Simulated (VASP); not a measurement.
Input of a VASP 6.6.1 run:

Contents of POSCAR:

```
RaTe
1.0
    4.9388034226      0.0000000000      0.0000000000
   -2.4694017113      4.2771292283      0.0000000000
    0.0000000000      0.0000000000      4.5226526098
Ra Te
1 1
Direct
    0.0000000000      0.0000000000      0.0000000000
    0.6666666667      0.3333333333      0.5000000000
```

File INCAR.step1:

```
SYSTEM = RaTe
  ALGO = Normal
  EDIFF = 1E-4
  ENCUT = 520
  GGA = PE
  ISMEAR = 0
  LASPH = .TRUE.
  LCHARG = .FALSE.
  LREAL = .FALSE.
  LWAVE = .TRUE.
  NBANDS = 15
  NELM = 100
  PREC = Accurate
  SIGMA = 0.05
```

INCAR.step2

```
SYSTEM = RaTe
  ALGO = Normal
  EDIFF = 1E-6
  ENCUT = 520
  ISIF = 2
  ISMEAR = 0
  ISTART = 1
  LASPH = .TRUE.
  LCHARG = .TRUE.
  LELF = .TRUE.
  LMIXTAU = .TRUE.
  LREAL = .FALSE.
  LVHAR = .TRUE.
  LWAVE = .FALSE.
  METAGGA = R2SCAN
  NBANDS = 15
  NELM = 100
  PREC = Accurate
  SIGMA = 0.05
```

File KPOINTS:

```
k-points
0
G
  6 6 6
  0 0 0
```

Potentials or basis: VASP PAW PBE potentials, release 64 (Ra_sv, Te).

The run is started by

```console
$ cat potpaw_PBE.64/Ra_sv/POTCAR potpaw_PBE.64/Te/POTCAR > POTCAR
$ cp INCAR.step1 INCAR
$ mpirun -np 1 vasp_std > vasp.out
$ cp INCAR.step2 INCAR
$ mpirun -np 1 vasp_std > vasp.out
```

Problem. What does it give for the band gap on the k mesh?

Solution. 1.99 eV.

Problem. Predict the pressure.

Solution. 0.0 GPa.

Stress tensor (GPa, compression positive):
```
-0.03  0.00  0.00
 0.00 -0.03  0.00
 0.00  0.00  0.08
```

Caveat: the PAW data sets were made with another functional, which shifts forces and pressure a little; spin-orbit coupling is left out, which moves the levels of the heavy elements. A k mesh can miss the band edges.

Time and hardware: the r2SCAN single point behind this (2 atoms in its input) took 2.1 min on one MPI rank of AMD EPYC 9R45 (Zen 5). The host was shared with other jobs.
